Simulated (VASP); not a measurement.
# GaW8C8 in VASP: single point with PBE

Aim: the single point of GaW8C8 with PBE.

Program: VASP 6.6.1. These are calculated values, not measurements. Logs are shortened: lines on timing, memory, paths and dates and some standing lists are left out, and cuts for length are marked.

## Step 1: The cell of the first run

The cell holds a slab with vacuum, 17 atoms: a = 5.833 Å, b = 5.833 Å, c = 16.259 Å, α = 90.00°, β = 90.00°, γ = 120.00°.

## Step 2: Single point, PBE

INCAR

```
SYSTEM = GaW8C8
PREC = Accurate
ENCUT = 520
EDIFF = 1E-6
ISMEAR = 0
SIGMA = 0.1
LREAL = Auto
LASPH = .TRUE.
NELM = 100
ALGO = Normal
ISIF = 2
LWAVE = .FALSE.
LCHARG = .FALSE.
GGA = PE
NBANDS = 92
```

KPOINTS

```
regular mesh
0
G
  5 5 1
  0 0 0
```

POSCAR

```
GaW8C8
1.0
    5.8331890000      0.0000000000      0.0000000000
   -2.9165940000      5.0516900000      0.0000000000
    0.0000000000      0.0000000000     16.2591540000
W C Ga
8 8 1
Direct
    0.0000000000      0.0000000000      0.0615038000
    0.0000702293      0.0001301869      0.2398936399
    0.0000000000      0.5000000000      0.0615038000
   -0.0005237199      0.4997978665      0.2359071135
    0.5000000000      0.0000000000      0.0615038000
    0.5003269283      0.0006290014      0.2358889441
    0.5000000000      0.5000000000      0.0615038000
    0.5003426649      0.4998037402      0.2359066595
    0.3328570905      0.1665204243      0.1426957353
    0.3337307875      0.1668157152      0.3105212242
    0.3333811489      0.6667450076      0.1414665605
    0.3333575558      0.6667022700      0.3029872356
    0.8336933569      0.1665210776      0.1426893254
    0.8331030843      0.1668227007      0.3105212685
    0.8337069281      0.6673794059      0.1427044204
    0.8332165040      0.6664078291      0.3104904510
    0.6666506935      0.3332726107      0.3922186394
```

Potentials or basis: VASP PAW PBE potentials, release 64 (W_sv, C, Ga_d).

On the command line:

```console
$ cat potpaw_PBE.64/W_sv/POTCAR potpaw_PBE.64/C/POTCAR potpaw_PBE.64/Ga_d/POTCAR > POTCAR
$ mpirun -np 1 vasp_std > vasp.out
```

OUTCAR:

```text
SYSTEM = GaW8C8
   PREC = Accurate
   ENCUT = 520
   EDIFF = 1E-6
   ISMEAR = 0
   LREAL = Auto
   LASPH = .TRUE.
   NELM = 100
   ISIF = 2
   GGA = PE

 ion  position               nearest neighbor table
   1  0.000  0.000  0.062-  15 2.14  13 2.14   9 2.14   2 2.90   3 2.92   3 2.92   5 2.92   5 2.92
                             7 2.92   7 2.92
   2  0.000  0.000  0.240-  16 2.04  14 2.04  10 2.04  15 2.31   9 2.31  13 2.31   1 2.90   4 2.92
                             8 2.92   6 2.92   6 2.92   8 2.92   4 2.92
   3  0.000  0.500  0.062-  11 2.13  13 2.14  15 2.14   4 2.84   1 2.92   1 2.92   7 2.92   7 2.92
                             5 2.92   5 2.92
   4  0.999  0.500  0.236-  12 2.01  16 2.07  14 2.07  13 2.27  15 2.27  11 2.28   3 2.84   8 2.91
                             6 2.91   2 2.92   2 2.92   6 2.92   8 2.92  17 3.05
   5  0.500  0.000  0.062-  11 2.13   9 2.14  13 2.14   6 2.84   7 2.92   7 2.92   1 2.92   1 2.92
                             3 2.92   3 2.92
   6  0.500  0.001  0.236-  12 2.01  14 2.07  10 2.07   9 2.27  13 2.27  11 2.28   5 2.84   4 2.91
                             8 2.91   2 2.92   2 2.92   8 2.92   4 2.92  17 3.05
   7  0.500  0.500  0.062-  11 2.13   9 2.14  15 2.14   8 2.84   5 2.92   5 2.92   3 2.92   3 2.92
                             1 2.92   1 2.92
   8  0.500  0.500  0.236-  12 2.01  16 2.07  10 2.07   9 2.27  15 2.27  11 2.28   7 2.84   4 2.91
                             6 2.91   2 2.92   2 2.92   6 2.92   4 2.92  17 3.05
   9  0.333  0.167  0.143-   1 2.14   7 2.14   5 2.14   8 2.27   6 2.27   2 2.31
  10  0.334  0.167  0.311-   2 2.04   6 2.07   8 2.07  17 2.14
  11  0.333  0.667  0.141-   5 2.13   7 2.13   3 2.13   6 2.28   8 2.28   4 2.28
  12  0.333  0.667  0.303-   4 2.01   8 2.01   6 2.01
  13  0.834  0.167  0.143-   1 2.14   3 2.14   5 2.14   4 2.27   6 2.27   2 2.31
  14  0.833  0.167  0.311-   2 2.04   6 2.07   4 2.07  17 2.14
  15  0.834  0.667  0.143-   1 2.14   3 2.14   7 2.14   4 2.27   8 2.27   2 2.31
  16  0.833  0.666  0.310-   2 2.04   4 2.07   8 2.07  17 2.14
  17  0.667  0.333  0.392-  14 2.14  10 2.14  16 2.14   6 3.05   4 3.05   8 3.05

  LATTYP: Found a hexagonal cell.
 ALAT       =     5.8331890000
 C/A-ratio  =     2.7873525099

  Lattice vectors:

 A1 = (   5.8331890000,   0.0000000000,   0.0000000000)
 A2 = (  -2.9165940000,   5.0516900000,   0.0000000000)
 A3 = (   0.0000000000,   0.0000000000,  16.2591540000)

Analysis of symmetry for initial positions (statically):
=====================================================================
 Subroutine PRICEL returns:
 Original cell was already a primitive cell.

 Routine SETGRP: Setting up the symmetry group for a
 hexagonal supercell.

 Subroutine GETGRP returns: Found  1 space group operations
 (whereof  1 operations were pure point group operations)
 out of a pool of 24 trial point group operations.
[... 144 lines left out ...]
   NELECT =     157.0000    total number of electrons
   NUPDOWN=      -1.0000    fix difference up-down
   EMIN   =  10.00;   EMAX   =-10.00  energy-range for DOS
   EFERMI =   0.00;   METHOD = LEGACY
   ISMEAR =     0;   SIGMA  =   0.10  broadening in eV -4-tet -1-fermi 0-gaus
   EFERMI_NEDOS =   21; number of points for ismear=-14 and -15
   IALGO  =     38    algorithm
   IMIX   =      4    mixing-type and parameters
     AMIX     =   0.40;   BMIX     =  1.00
     AMIX_MAG =   1.60;   BMIX_MAG =  1.00
  volume/ion in A,a.u.               =      28.18       190.19
  Fermi-wavevector in a.u.,A,eV,Ry     =   1.128655  2.132848 17.331942  1.273862
  Thomas-Fermi vector in A             =   2.265346
   LORBIT       =      0    0 simple, 1 ext, 2 COOP (PROOUT), +10 PAW based schemes
   GGA     = PE    functional components
   LHFCALC =     F    Hartree Fock is set to
   AEXX    =    0.0000 exact exchange contribution
   IVDW    =     0    specifies the selected vdW correction
   LEPSILON=     F    determine dielectric tensor
   LRPA    =     F    only Hartree local field effects (RPA)
 non-spin polarized calculation
 Gauss-broadening in eV      SIGMA  =   0.10
  energy-cutoff  :      520.00
  volume of cell :      479.12
 maximum number of plane-waves:     12917
 NGX is ok and might be reduce to    48

 number of electron     156.9999994 magnetization

 Free energy of the ion-electron system (eV)
  ---------------------------------------------------
  ext. energy  EPLUGINS =         0.00000000
  ---------------------------------------------------
  free energy    TOTEN  =      -166.69395891 eV

  energy without entropy =     -166.63964597  energy(sigma->0) =     -166.66680244

 E-fermi :   0.9662     XC(G=0):  -6.5123

 val. band max:        0.9587038100   @ k =   0.0000   0.2000   0.0000
 cond. band min:       0.9806493840   @ k =   0.2000   0.2000   0.0000
 fundamental gap:      0.0219455740
 Fermi energy:         0.9661965715

 k-point     1 :       0.0000    0.0000    0.0000
  band No.  band energies     occupation
      1     -73.0454      2.00000
      2     -72.9748      2.00000
      3     -72.9573      2.00000
      4     -72.9411      2.00000
      5     -72.9408      2.00000
      6     -72.9116      2.00000
[... 1198 lines left out ...]
     89       3.1549      0.00000
     90       3.2417      0.00000
 [bands above 90 left out]

------------------------ aborting loop because EDIFF is reached ----------------------------------------

  FORCE on cell =-STRESS in cart. coord.  units (eV):
  Direction    XX          YY          ZZ          XY          YZ          ZX
  --------------------------------------------------------------------------------------
  -------------------------------------------------------------------------------------
  Total        3.0694119      3.0731211      0.9381643     -0.0015263     -0.0141606     -0.0021673
  in kB       10.2641991     10.2766030      3.1372478     -0.0051040     -0.0473535     -0.0072475
  external PRESSURE =       7.8926833 kB  Pullay stress =       0.0000000 kB

 VOLUME and BASIS-vectors are now :
 -----------------------------------------------------------------------------
  energy-cutoff  :      520.00
  volume of cell :      479.12
      direct lattice vectors                 reciprocal lattice vectors
     5.833189000  0.000000000  0.000000000     0.171432813  0.098976761  0.000000000
    -2.916594000  5.051690000  0.000000000     0.000000000  0.197953556  0.000000000
     0.000000000  0.000000000 16.259154000     0.000000000  0.000000000  0.061503815

 POSITION                                       TOTAL-FORCE (eV/Angst)
 -----------------------------------------------------------------------------------
      0.00000      0.00000      1.00000         0.000977      0.004976      0.359997
      0.00003      0.00066      3.90047         0.000877     -0.003104     -0.011418
     -1.45830      2.52584      1.00000        -0.065185     -0.032847     -0.198768
      4.37243      2.52482      3.83565        -0.008958     -0.008116     -0.026072
      2.91659      0.00000      1.00000         0.000392      0.079135     -0.199984
      2.91667      0.00318      3.83535        -0.000874      0.011502     -0.022067
[... 9 lines left out ...]
      2.91667      3.36649      5.04831        -0.000813      0.007188      0.075363
      2.91668      1.68359      6.37714        -0.000161      0.000474      0.027142
 -----------------------------------------------------------------------------------
    total drift:                               -0.000575      0.003981     -0.020771

  FREE ENERGIE OF THE ION-ELECTRON SYSTEM (eV)
  ---------------------------------------------------
  free  energy   TOTEN  =      -166.6939589060 eV

  energy  without entropy=     -166.6396459680  energy(sigma->0) =     -166.66680244
```

OSZICAR:

```text
N       E                     dE             d eps       ncg     rms          rms(c)
DAV:   1     0.200017041209E+04    0.20002E+04   -0.87938E+04  2816   0.173E+03
DAV:   2    -0.577894075154E+01   -0.20059E+04   -0.19685E+04  2728   0.517E+02
DAV:   3    -0.180618979420E+03   -0.17484E+03   -0.16696E+03  2888   0.154E+02
[... 20 lines left out ...]
DAV:  24    -0.166693943441E+03   -0.14335E-04   -0.22093E-06  1896   0.712E-03    0.193E-03
DAV:  25    -0.166693952117E+03   -0.86762E-05   -0.75142E-07  1664   0.365E-03    0.117E-03
DAV:  26    -0.166693957755E+03   -0.56386E-05   -0.67905E-07  1692   0.210E-03    0.765E-04
DAV:  27    -0.166693958759E+03   -0.10039E-05   -0.14540E-07  1532   0.146E-03    0.305E-04
DAV:  28    -0.166693958906E+03   -0.14669E-06   -0.56650E-08  1324   0.745E-04
   1 F= -.16669396E+03 E0= -.16666680E+03  d E =-.543129E-01
```

stdout:

```text
POSCAR found type information on POSCAR W C Ga
 POSCAR found :  3 types and      17 ions
 scaLAPACK will be used
 LDA part: xc-table for (Slater+PW92), standard interpolation
 POSCAR, INCAR and KPOINTS ok, starting setup
 FFT: planning ... GRIDC
 FFT: planning ... GRID_SOFT
 FFT: planning ... GRID
 WAVECAR not read
 entering main loop
```

Run time: 29 min. Hardware: 1 thread of Intel Xeon Platinum 8259CL at 2.50GHz (Skylake/Cascade Lake), shared host; peak memory 0.81 GiB.

What came out:

| Property | Result |
| --- | --- |
| Free energy | -166.6940 eV |
| Largest force | 0.360 eV/Å |
| Band gap on the k mesh | zero (an odd number of electrons rules out a gap without spin polarisation) |

Forces in eV/Å, atoms in the order of the input:
```
W    0.001  0.005  0.360
W    0.001 -0.003 -0.011
W   -0.065 -0.033 -0.199
W   -0.009 -0.008 -0.026
W    0.000  0.079 -0.200
W   -0.001  0.012 -0.022
W    0.067 -0.033 -0.198
W    0.009 -0.009 -0.026
C   -0.006 -0.007 -0.013
C   -0.009  0.000  0.069
C   -0.001 -0.003  0.006
C    0.000  0.001  0.114
C    0.005 -0.007 -0.012
C    0.010 -0.001  0.069
C   -0.001  0.001 -0.014
C   -0.001  0.007  0.075
Ga   0.000  0.000  0.027
```

Caveat: there is no dipole correction, which matters where the two faces differ; spin-orbit coupling is left out, which moves the levels of the heavy elements; an odd number of electrons without spin polarisation forces a metal; a magnetic or distorted state may lie lower.

The gap in the log of VASP goes by the Fermi energy; the results here count the filled bands.